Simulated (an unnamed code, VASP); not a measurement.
## One calculation of MoS2, two programs

The input INCAR:

```
PREC     = Accurate       # precision mode
ENCUT    = 400            # plane-wave cutoff, eV
EDIFF    = 1E-6           # SCF threshold, eV
ISMEAR   = 0              # smearing method
SIGMA    = 0.04           # smearing width, eV
LREAL    = False          # projectors in reciprocal space
LASPH    = True           # aspherical terms in the spheres
NELM     = 120            # most SCF steps
ALGO     = Normal         # electronic algorithm
ISIF     = 2              # what is computed and relaxed
LWAVE    = False          # write WAVECAR
LCHARG   = False          # write CHGCAR
LDIPOL   = True         
IDIPOL   = 3            
DIPOL    = 0.5 0.5 0.648
GGA      = PS             # functional
IVDW     = 12             # dispersion correction
NBANDS   = 20             # bands
GGA_COMPAT= False        
NELMDL   = -8
```

KPOINTS

```
Automatic mesh
0
Gamma
  12 12 1
```

The input POSCAR:

```
MoS2
1.0
    3.1167675956      0.0000000000      0.0000000000
   -1.5583837978      2.6991999155      0.0000000000
    0.0000000000      0.0000000000     25.0275625863
S Mo
2 1
Direct
    0.3333333333      0.6666666667      0.5848312104
    0.3333333333      0.6666666667      0.7111444699
    0.6666666667      0.3333333333      0.6487863433
```

Input for the unnamed code:

```yaml
crystal:
  lattice:
    - [3.1167675956, 0.0, 0.0]
    - [-1.5583837978, 2.6991999155, 0.0]
    - [0.0, 0.0, 25.0275625863]
  atoms:
    - { symbol: S, position: [0.3333333333, 0.6666666667, 0.5848312104] }
    - { symbol: Mo, position: [0.6666666667, 0.3333333333, 0.6487863433] }
    - { symbol: S, position: [0.3333333333, 0.6666666667, 0.7111444699] }
basis:
  ecutwfc: 420
kpoints:
  mp_grid: { grid: [12, 12, 1] }
hamiltonian:
  xc: pbesol
  dispersion: d3bj
scf:
  occupations: { method: gaussian, width: 0.04 }
  n_extra_bands: 7
  max_iter: 160
output:
  forces: true
  eigenvalues: true
  write_density: true
  write_potential: true
  elf: true
  volumetric_format: npy
efield:
  axis: 3
  dipole_correction: true
```

Alike in both runs: task single point; functional PBEsol; dispersion D3(BJ); k mesh 12 × 12 × 1; occupations gaussian, width 0.04 eV; no spin polarisation.

|  | VASP | unnamed code |
| --- | --- | --- |
| version | VASP 6.6.1 | unnamed code |
| potentials or method | VASP PAW PBE potentials, release 64 (S, Mo_sv), cutoff 400 eV | scalar-relativistic, plane waves, PAW |
| valence electrons in the cell | 26 | 26 |

The unnamed code gave:

```
gap on the k mesh at the Fermi level (eV) : 1.85
least direct gap on the mesh (eV)         : 1.92
rms of the force components (eV/Å)        : 0.292
```

Q: Estimate VASP's values.

A: gap on the k mesh at the Fermi level (eV): 1.85; least direct gap on the mesh (eV): 1.93; rms of the force components (eV/Å): 0.291.

VASP's potentials were made for PBE, not for PBEsol.

Run times:

|  | unnamed code | VASP |
| --- | --- | --- |
| wall time | 5.3 s | not given |
| run on | 2 threads | 1 core |
| processor | Intel Xeon Platinum 8259CL (Skylake/Cascade Lake) | Intel Xeon 6975P-C (Granite Rapids) |
| launch command | `dft run input.yaml --threads 2 --pin off --max-ram 5120MiB --backend cpu --events-out ev --progress --plain --runs-dir out` | `mpirun -np 1 vasp_std > vasp.out` |

Each run was timed once on a shared host, so it is rough. A run may also have computed things that aren't shown. The unnamed code was a development build.
